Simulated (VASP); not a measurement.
Crystal: K2BrF.

```
CELL_PARAMETERS angstrom
2.08908 1.20613 6.96829
-2.08908 1.20613 6.96829
0.00000 -2.41226 6.96829
ATOMIC_POSITIONS crystal
F 0.00000 0.00000 0.00000
Br 0.50000 0.50000 0.50000
K 0.26714 0.26714 0.26714
K 0.73286 0.73286 0.73286
```

Base run:

```yaml
Program: VASP 6.6.1
Functional: PBE
Potentials_or_basis: VASP PAW PBE potentials, release 64 (F, Br, K_sv)
Cutoff: 520 eV
k_mesh: 8 × 8 × 8
Occupations: fermi-dirac, width 0.02 eV
Spin: no spin polarisation
```

Its results: band gap on the k mesh 4.13 eV; pressure 1.1 GPa; largest force 0.072 eV/Å.

The run is repeated on the same cell with these changes: functional from PBE to r2SCAN; k mesh from 8 × 8 × 8 to 6 × 6 × 6. What comes out?

Band gap on the k mesh 4.73 eV; pressure 0.0 GPa; largest force 0.004 eV/Å.

Several settings changed at once.

Caveats: the PAW data sets were made with another functional, which shifts forces and pressure a little (at least some runs).

A k mesh can miss the band edges.

Wall times with 4 atoms in the input: PBE single point, 6.2 min; r2SCAN single point, 9.8 min. They ran on one MPI rank of virtual AMD Turin. Launch command: `mpirun -np 1 vasp_std > vasp.out`. The times give a sense of scale, and aren't a controlled comparison. The hosts were shared, so the times are rough.
